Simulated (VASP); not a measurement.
# AlGa (F-43m) in VASP: single point with PBE

Aim: the single point of AlGa with PBE.

Everything below comes from runs of VASP 6.6.1. Logs are shortened: lines on timing, memory, paths and dates and some standing lists are left out, and cuts for length are marked.

**1. The cell of the first run**

Symmetry: F-43m, No. 216, cubic system. Conventional cell: a = 5.634 Å, b = 5.634 Å, c = 5.634 Å, α = 90.00°, β = 90.00°, γ = 90.00°. Al (site symmetry -43m) has 4 Ga at 2.44 Å within 3.2 Å. Within 3.2 Å of Ga (site symmetry -43m) lie 4 Al at 2.44 Å.

**2. Single point, PBE**

Contents of POSCAR:

```
AlGa
1.0
    0.0000000000      2.8167710000      2.8167710000
    2.8167710000      0.0000000000      2.8167710000
    2.8167710000      2.8167710000      0.0000000000
Al Ga
1 1
Direct
    0.0000000000      0.0000000000      0.0000000000
    0.2500000000      0.2500000000      0.2500000000
```

Contents of INCAR.step1:

```
ALGO = Normal ; EDIFF = 1E-6
ENCUT = 400 ; GGA = PE
GGA_COMPAT = F ; ISIF = 2
ISMEAR = -1 ; LASPH = T
LCHARG = T ; LORBIT = 11
LREAL = F ; LWAVE = F
NBANDS = 15 ; NEDOS = 2001
NELM = 120 ; PREC = Accurate
SIGMA = 0.1
```

Contents of KPOINTS.step1:

```
k-points
0
Gamma
  10 10 10
```

Contents of INCAR.step2:

```
ALGO = Normal ; EDIFF = 1E-6
ENCUT = 400 ; GGA = PE
GGA_COMPAT = F ; ICHARG = 11
ISIF = 2 ; ISMEAR = -5
LASPH = T ; LCHARG = F
LORBIT = 10 ; LREAL = F
LWAVE = F ; NBANDS = 15
NEDOS = 1001 ; NELM = 120
PREC = Accurate ; SIGMA = 0.1
```

Contents of KPOINTS.step2:

```
k-points
0
Gamma
  15 15 15
```

Potentials or basis: VASP PAW PBE potentials, release 64 (Al, Ga_d).

On the command line:

```sh
> cat potpaw_PBE.64/Al/POTCAR potpaw_PBE.64/Ga_d/POTCAR > POTCAR
> cp INCAR.step1 INCAR
> cp KPOINTS.step1 KPOINTS
> mpirun -np 1 vasp_std > vasp.out
> cp INCAR.step2 INCAR
> cp KPOINTS.step2 KPOINTS
> mpirun -np 1 vasp_std > vasp.out
```

OUTCAR:

```text
EDIFF = 1E-6
   ENCUT = 400
   GGA = PE
   ICHARG = 11
   ISIF = 2
   ISMEAR = -5
   LASPH = T
   LORBIT = 10
   LREAL = F
   NELM = 120
   PREC = Accurate

 ion  position               nearest neighbor table
   1  0.000  0.000  0.000-   2 2.44   2 2.44   2 2.44   2 2.44
   2  0.250  0.250  0.250-   1 2.44   1 2.44   1 2.44   1 2.44

  LATTYP: Found a face centered cubic cell.
 ALAT       =     5.6335420000

  Lattice vectors:

 A1 = (   0.0000000000,   2.8167710000,   2.8167710000)
 A2 = (   2.8167710000,   0.0000000000,   2.8167710000)
 A3 = (   2.8167710000,   2.8167710000,   0.0000000000)

Analysis of symmetry for initial positions (statically):
=====================================================================
 Subroutine PRICEL returns:
 Original cell was already a primitive cell.

 Routine SETGRP: Setting up the symmetry group for a
 face centered cubic supercell.

 Subroutine GETGRP returns: Found 24 space group operations
 (whereof 24 operations were pure point group operations)
 out of a pool of 48 trial point group operations.

The static configuration has the point symmetry T_d .

Analysis of symmetry for dynamics (positions and initial velocities):
=====================================================================
 Subroutine PRICEL returns:
 Original cell was already a primitive cell.

 Routine SETGRP: Setting up the symmetry group for a
 face centered cubic supercell.

 Subroutine GETGRP returns: Found 24 space group operations
 (whereof 24 operations were pure point group operations)
 out of a pool of 48 trial point group operations.

The dynamic configuration has the point symmetry T_d .

 Subroutine INISYM returns: Found 24 space group operations
 (whereof 24 operations are pure point group operations),
 and found     1 'primitive' translations

----------------------------------------------------------------------------------------

                                     Primitive cell

  volume of cell :      44.6976

  direct lattice vectors                    reciprocal lattice vectors
     0.000000000  2.816771000  2.816771000    -0.177508218  0.177508218  0.177508218
     2.816771000  0.000000000  2.816771000     0.177508218 -0.177508218  0.177508218
     2.816771000  2.816771000  0.000000000     0.177508218  0.177508218 -0.177508218

  length of vectors
     3.983515750  3.983515750  3.983515750     0.307453252  0.307453252  0.307453252

[... 98 lines left out ...]
   EFERMI_NEDOS =   21; number of points for ismear=-14 and -15
   IALGO  =     38    algorithm
   IMIX   =      4    mixing-type and parameters
     AMIX     =   0.40;   BMIX     =  1.00
     AMIX_MAG =   1.60;   BMIX_MAG =  1.00
  volume/ion in A,a.u.               =      22.35       150.82
  Fermi-wavevector in a.u.,A,eV,Ry     =   1.162394  2.196606 18.383639  1.351159
  Thomas-Fermi vector in A             =   2.298955
   LORBIT       =     10    0 simple, 1 ext, 2 COOP (PROOUT), +10 PAW based schemes
   GGA     = PE    functional components
   LHFCALC =     F    Hartree Fock is set to
   AEXX    =    0.0000 exact exchange contribution
   IVDW    =     0    specifies the selected vdW correction
   LEPSILON=     F    determine dielectric tensor
   LRPA    =     F    only Hartree local field effects (RPA)
 non-spin polarized calculation
 Fermi weights with tetrahedron method with Bloechl corrections
  energy-cutoff  :      400.00
  volume of cell :       44.70
 maximum number of plane-waves:       869
 NGX is ok and might be reduce to    28

 number of electron      15.9999985 magnetization

 Free energy of the ion-electron system (eV)
  ---------------------------------------------------
  ext. energy  EPLUGINS =         0.00000000
  ---------------------------------------------------
  free energy    TOTEN  =        -5.54618430 eV

  energy without entropy =       -5.54618430  energy(sigma->0) =       -5.54618430

 E-fermi :   3.8461     XC(G=0):  -9.3691

 val. band max:        3.9803397385   @ k =   0.2000   0.2000   0.0000
 cond. band min:       3.7892964233   @ k =  -0.1333   0.2000   0.0667
 fundamental gap:     -0.1910433152
 Fermi energy:         3.8461337850

 k-point     1 :       0.0000    0.0000    0.0000
  band No.  band energies     occupation
      1     -10.7427      2.00000
      2     -10.7427      2.00000
      3     -10.7427      2.00000
      4     -10.6795      2.00000
      5     -10.6795      2.00000
      6      -5.5851      2.00000
      7       6.5513      0.00000
      8       6.5513      0.00000
      9       6.5513      0.00000
     10       8.7555      0.00000
     11       8.7555      0.00000
     12       8.7555      0.00000
     13       9.8033      0.00000
     14      12.6758      0.00000
[... 401 lines left out ...]
      2     -10.7336      2.00000
      3     -10.7333      2.00000
      4     -10.6832      2.00000
      5     -10.6756      2.00000
      6      -5.0671      2.00000
      7       4.1264      0.47851
      8       5.1695      0.00000
      9       5.3160      0.00000
     10       7.9268      0.00000
     11      10.1091      0.00000
     12      10.5451      0.00000
     13      10.6617      0.00000
     14      12.9402      0.00000
     15      14.0191      0.00000

 [... further k-points ...]

------------------------ aborting loop because EDIFF is reached ----------------------------------------

  FORCE on cell =-STRESS in cart. coord.  units (eV):
  Direction    XX          YY          ZZ          XY          YZ          ZX
  --------------------------------------------------------------------------------------
  -------------------------------------------------------------------------------------
  Total        2.1620456      2.1620456      2.1620456      0.0000000     -0.0000000     -0.0000000
  in kB       77.4980581     77.4980581     77.4980581      0.0000000     -0.0000000     -0.0000000
  external PRESSURE =      77.4980581 kB  Pullay stress =       0.0000000 kB

 VOLUME and BASIS-vectors are now :
 -----------------------------------------------------------------------------
  energy-cutoff  :      400.00
  volume of cell :       44.70
      direct lattice vectors                 reciprocal lattice vectors
     0.000000000  2.816771000  2.816771000    -0.177508218  0.177508218  0.177508218
     2.816771000  0.000000000  2.816771000     0.177508218 -0.177508218  0.177508218
     2.816771000  2.816771000  0.000000000     0.177508218  0.177508218 -0.177508218

 POSITION                                       TOTAL-FORCE (eV/Angst)
 -----------------------------------------------------------------------------------
      0.00000      0.00000      0.00000         0.000000      0.000000      0.000000
      1.40839      1.40839      1.40839        -0.000000     -0.000000     -0.000000
 -----------------------------------------------------------------------------------
    total drift:                                0.000000      0.000000     -0.000000

  FREE ENERGIE OF THE ION-ELECTRON SYSTEM (eV)
  ---------------------------------------------------
  free  energy   TOTEN  =        -5.5461843019 eV

  energy  without entropy=       -5.5461843019  energy(sigma->0) =       -5.54618430

 total charge

# of ion       s       p       d       tot
------------------------------------------
    1        0.482   0.353   0.000   0.835
    2        1.020   0.820   9.932  11.772
--------------------------------------------------
tot          1.503   1.173   9.932  12.607
```

OUTCAR.step1:

```text
EDIFF = 1E-6
   ENCUT = 400
   GGA = PE
   ISIF = 2
   ISMEAR = -1
   LASPH = T
[... 657 lines left out ...]
    total drift:                                0.000000      0.000000      0.000000

  FREE ENERGIE OF THE ION-ELECTRON SYSTEM (eV)
  ---------------------------------------------------
  free  energy   TOTEN  =        -5.5714041248 eV

  energy  without entropy=       -5.5332097280  energy(sigma->0) =       -5.55230693

 total charge

# of ion       s       p       d       tot
------------------------------------------
    1        0.482   0.353   0.000   0.835
    2        1.018   0.821   9.932  11.771
--------------------------------------------------
tot          1.500   1.174   9.932  12.606
```

It took 49 s on 1 thread of Intel Xeon 8481C, shared host; peak memory 0.18 GiB.

What came out:

```
Valence electrons inside the program's atomic spheres : Al 0.83; Ga 11.77
```
